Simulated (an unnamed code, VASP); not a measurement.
# TaN: VASP beside the unnamed code

Contents of INCAR:

```
PREC = Accurate
ENCUT = 520
EDIFF = 1E-6
ISMEAR = 0
SIGMA = 0.15
LREAL = False
LASPH = True
NELM = 80
ALGO = Fast
ISIF = 2
LWAVE = False
LCHARG = False
GGA = PS
NBANDS = 15
```

Contents of KPOINTS:

```
Automatic mesh
0
Gamma
  18 18 16
```

Contents of POSCAR:

```
TaN
1.0
    2.9379988584      0.0000000000      0.0000000000
   -1.4689994292      2.5443816477      0.0000000000
    0.0000000000      0.0000000000      2.8830000000
Ta N
1 1
Direct
    0.3333333333      0.6666666667      0.5000000000
    0.0232475482      0.0170183865      0.0150195179
```

Input for the unnamed code:

```yaml
crystal:
  lattice:
    - [2.9379988584, 0.0, 0.0]
    - [-1.4689994292, 2.5443816477, 0.0]
    - [0.0, 0.0, 2.883]
  atoms:
    - { symbol: Ta, position: [0.3333333333, 0.6666666667, 0.5] }
    - { symbol: "N", position: [0.0232475482, 0.0170183865, 0.0150195179] }
basis:
  ecutwfc: 420
kpoints:
  mp_grid: { grid: [18, 18, 16] }
hamiltonian:
  xc: pbesol
scf:
  occupations: { method: gaussian, width: 0.15 }
output:
  forces: true
  stress: true
  eigenvalues: true
```

Change from the starting cell: all N atoms moved +0.075 Å, as atom 2 along Cartesian [1 1 1].

Alike in both runs: task single point; functional PBEsol; k mesh 18 × 18 × 16; occupations gaussian, width 0.15 eV; no spin polarisation.

```csv
,VASP,unnamed code
version,VASP 6.6.1,unnamed code
potentials or method,"VASP PAW PBE potentials, release 64 (Ta_pv, N)","scalar-relativistic, plane waves, PAW"
plane-wave cutoff (eV),520,420
valence electrons in the cell,16,18
```

The unnamed code gave:

```
gap on the k mesh at the Fermi level (eV)                     : none
pressure (GPa)                                                : -4.0
traceless stress, the component that is largest in VASP (GPa) : -0.68
rms of the force components (eV/Å)                            : 0.568
```

Which values does VASP return?

gap on the k mesh at the Fermi level (eV): none; pressure (GPa): -3.2; traceless stress, the component that is largest in VASP (GPa): -0.78; rms of the force components (eV/Å): 0.572.

VASP's potentials were made for PBE, not for PBEsol. Atom by atom the forces differ by 0.004 eV/Å (rms over components). A gap of «none» marks a metal or a gap that the smearing closes. With one functional, cell and mesh, what is left measures potentials, basis and numerics. VASP's potentials hold 16 valence electrons a cell and the unnamed code's 18, so a difference there can come from the potentials and not from the codes.

Spin-orbit coupling is off throughout.

Time and hardware:

|  | VASP | unnamed code |
| --- | --- | --- |
| wall time | not given | 105 s |
| run on | 1 core | 1 thread |
| processor | virtual AMD Turin | Intel Xeon at 2.5 GHz (Skylake/Cascade Lake) |
| launch command | `mpirun -np 1 vasp_std > vasp.out` | `dft run input.yaml --threads 1 --pin off --max-ram 2560MiB --backend cpu --events-out ev --progress --plain --runs-dir out` |

Each time is that of a single run on a host shared with other jobs, which can slow it. A run may also have computed things that aren't shown. The unnamed code was a development build.
